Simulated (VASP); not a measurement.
Here is a VASP 6.6.1 calculation.

The input INCAR:

```
ALGO = Normal
EDIFF = 1E-7
EDIFFG = -0.01
ENCUT = 1230
GGA = PE
GGA_COMPAT = F
IBRION = 2
ISIF = 3
ISMEAR = 0
LASPH = T
LCHARG = F
LREAL = F
LWAVE = F
NELM = 120
NELMIN = 4
NSW = 100
PREC = Accurate
SIGMA = 0.01
```

KPOINTS

```
k-points
0
Gamma
  14 14 10
```

Contents of POSCAR:

```
LiH
1.0
    2.6853501801      0.0000000000      0.0000000000
    0.0000000000      2.6853501801      0.0000000000
    0.0000000000      0.0000000000      3.8682818572
Li H
1 1
Direct
    0.0000000000      0.0000000000      0.0000000000
    0.5000000000      0.5000000000      0.0000000000
```

Potentials or basis: VASP PAW PBE potentials, release 64 (Li_sv, H_h).

Run with:

```console
$ cat potpaw_PBE.64/Li_sv/POTCAR potpaw_PBE.64/H_h/POTCAR > POTCAR
$ mpirun -np 1 vasp_std > vasp.out
```

(1) Predict the band gap on the k mesh.

(2) What does it give for the space group after relaxing (to 0.1 Å)?

(3) Estimate the relaxed volume.

Answers

(1) 0.34 eV (least direct gap 4.57 eV).

(2) P4/mmm (No. 123).

(3) 15.94 Å³/atom.

Run time: the PBE cell relaxation behind this (2 atoms in its input) took 8 min of wall time on one MPI rank of AMD EPYC 9R45 (Zen 5). The host was shared with other jobs, which can slow a run.
